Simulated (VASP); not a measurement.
Wanted: the native input for a VASP 6.6.1 run.

| Property | Result |
| --- | --- |
| Task | single point |
| Functional | HSE06 |
| Potentials or basis | VASP PAW PBE potentials, release 64 (Y_sv, N) |
| Cutoff | 520 eV |
| k mesh | 6 × 6 × 6 |
| Occupations | fermi-dirac, width 0.02 eV |
| Spin | non-collinear spin, zero start, spin-orbit coupling |
| Starting moments | [[0.0, 0.0, 0.0], [0.0, 0.0, 0.0]] μB |
| Dipole correction | no |
| Grid for exact exchange (PRECFOCK) | Normal |
| Further INCAR settings | ALGO = Normal; EDIFF = 1e-06; NBANDS = 28 |
| Share of exact exchange | 0.25 |
| Screening parameter | 0.2079 1/Å |

YN:

```
Y N
1.0
     0.00000    2.44805    2.44805
     2.44805    0.00000    2.44805
     2.44805    2.44805    0.00000
Y N
1 1
Direct
  0.00000 0.00000 0.00000
  0.50000 0.50000 0.50000
```

These files were run (other wordings do the same):

POSCAR

```
YN
1.0
    0.0000000000      2.4480469255      2.4480469255
    2.4480469255      0.0000000000      2.4480469255
    2.4480469255      2.4480469255      0.0000000000
Y N
1 1
Direct
    0.0000000000      0.0000000000      0.0000000000
    0.5000000000      0.5000000000      0.5000000000
```

INCAR.step1

```
  PREC = Accurate
  ENCUT = 520
  EDIFF = 1E-5
  ISMEAR = -1
  SIGMA = 0.02
  LREAL = False
  LASPH = True
  NELM = 200
  ALGO = Normal
  ISIF = 2
  LWAVE = True
  LCHARG = False
  LNONCOLLINEAR = True
  MAGMOM = 0 0 0 0 0 0
  LORBIT = 11
  LSORBIT = True
  GGA_COMPAT = False
  LORBMOM = True
  LMAXMIX = 4
  NBANDS = 28
  GGA = PE
  KPAR = 4
```

INCAR.step2

```
  PREC = Accurate
  ENCUT = 520
  EDIFF = 1E-6
  ISMEAR = -1
  SIGMA = 0.02
  LREAL = False
  LASPH = True
  NELM = 200
  ALGO = Normal
  ISIF = 2
  LWAVE = False
  LCHARG = False
  LNONCOLLINEAR = True
  MAGMOM = 0 0 0 0 0 0
  LORBIT = 11
  LSORBIT = True
  GGA_COMPAT = False
  LORBMOM = True
  LMAXMIX = 4
  GGA = PE
  LHFCALC = True
  HFSCREEN = 0.2079
  PRECFOCK = Normal
  NBANDS = 28
  ISTART = 1
  KPAR = 4
```

KPOINTS

```
regular mesh
0
Gamma
  6 6 6
```

Potentials or basis: VASP PAW PBE potentials, release 64 (Y_sv, N).

The run is started by

```bash
$ cat potpaw_PBE.64/Y_sv/POTCAR potpaw_PBE.64/N/POTCAR > POTCAR
$ cp INCAR.step1 INCAR
$ mpirun -np 4 vasp_ncl > vasp.out
$ cp INCAR.step2 INCAR
$ mpirun -np 4 vasp_ncl > vasp.out
```

It gave:

```yaml
Pressure: -1.8 GPa
Net_moment: 0.00 μB per cell
Valence_electrons_inside_the_program's_atomic_spheres: Y 9.82; N 3.67
```

Caveat: the k points lie up to 0.37 Å⁻¹ apart; the PAW data sets were made with another functional, which shifts forces and pressure a little.

Wall time 59 min on 4 MPI ranks on Oxide Virtual Turin-like Processor (shared host), peak memory 0.33 GiB a rank.
